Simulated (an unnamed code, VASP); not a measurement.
## TiHgS3 in VASP and in the unnamed code

Contents of INCAR:

```
PREC = Accurate
ENCUT = 500
EDIFF = 1E-6
ISMEAR = 0
SIGMA = 0.05
LREAL = F
LASPH = T
NELM = 120
ALGO = Normal
ISIF = 2
LWAVE = F
LCHARG = T
LELF = T
LVHAR = T
NBANDS = 29
GGA_COMPAT = F
```

KPOINTS

```
Automatic mesh
0
Gamma
  4 4 4
```

Contents of POSCAR:

```
TiHgS3
1.0
    4.7626997043      0.0000000000      0.0000000000
    0.0000000000      4.7626997043      0.0000000000
    0.0000000000      0.0000000000      4.7626997043
Hg Ti S
1 1 3
Direct
    0.0000000000      0.0000000000      0.0000000000
    0.5000000000      0.5000000000      0.5000000000
    0.5000000000      0.5000000000      0.0000000000
    0.5000000000      0.0000000000      0.5000000000
    0.0000000000      0.5000000000      0.5000000000
```

Input for the unnamed code:

```yaml
crystal:
  lattice:
    - [4.7626997043, 0.0, 0.0]
    - [0.0, 4.7626997043, 0.0]
    - [0.0, 0.0, 4.7626997043]
  atoms:
    - { symbol: Hg, position: [0.0, 0.0, 0.0] }
    - { symbol: Ti, position: [0.5, 0.5, 0.5] }
    - { symbol: S, position: [0.5, 0.5, 0.0] }
    - { symbol: S, position: [0.5, 0.0, 0.5] }
    - { symbol: S, position: [0.0, 0.5, 0.5] }
basis:
  ecutwfc: 420
kpoints:
  mp_grid: { grid: [4, 4, 4] }
hamiltonian:
  xc: lda
scf:
  occupations: { method: gaussian, width: 0.05 }
output:
  forces: true
  stress: true
  eigenvalues: true
```

Alike in both runs: task single point; functional LDA; k mesh 4 × 4 × 4; occupations gaussian, width 0.05 eV; no spin polarisation.

|  | VASP | unnamed code |
| --- | --- | --- |
| version | VASP 6.6.1 | unnamed code |
| potentials or method | VASP PAW LDA potentials, release 64 (Hg, Ti_sv, S) | scalar-relativistic, plane waves, PAW |
| plane-wave cutoff (eV) | 500 | 420 |
| valence electrons in the cell | 42 | 50 |

|  | VASP | unnamed code | unnamed code less VASP |
| --- | --- | --- | --- |
| gap on the k mesh at the Fermi level (eV) | none | none | - |
| pressure (GPa) | -5.7 | -5.7 | -0.05 |

LDA's correlation is that of Perdew and Zunger in VASP and of Perdew and Wang (1992) in the unnamed code. A gap of «none» marks a metal or a gap that the smearing closes. VASP's potentials hold 42 valence electrons a cell and the unnamed code's 50, so a difference there can come from the potentials and not from the codes.

Neither program's run includes spin-orbit coupling.

Run times:

|  | VASP | unnamed code |
| --- | --- | --- |
| wall time | not given | 3.7 s |
| run on | 1 core | 1 thread |
| processor | Intel Xeon 6975P-C (Granite Rapids) | not recorded |
| launch command | `mpirun -np 1 vasp_std > vasp.out` | `dft run input.yaml --threads 1 --pin off --max-ram 1228MiB --backend cpu --events-out ev --progress --plain --runs-dir out` |

Each time is that of a single run on a host shared with other jobs, which can slow it. A run may also have computed things that aren't shown. The unnamed code was a development build. These times show the scale of the cost.
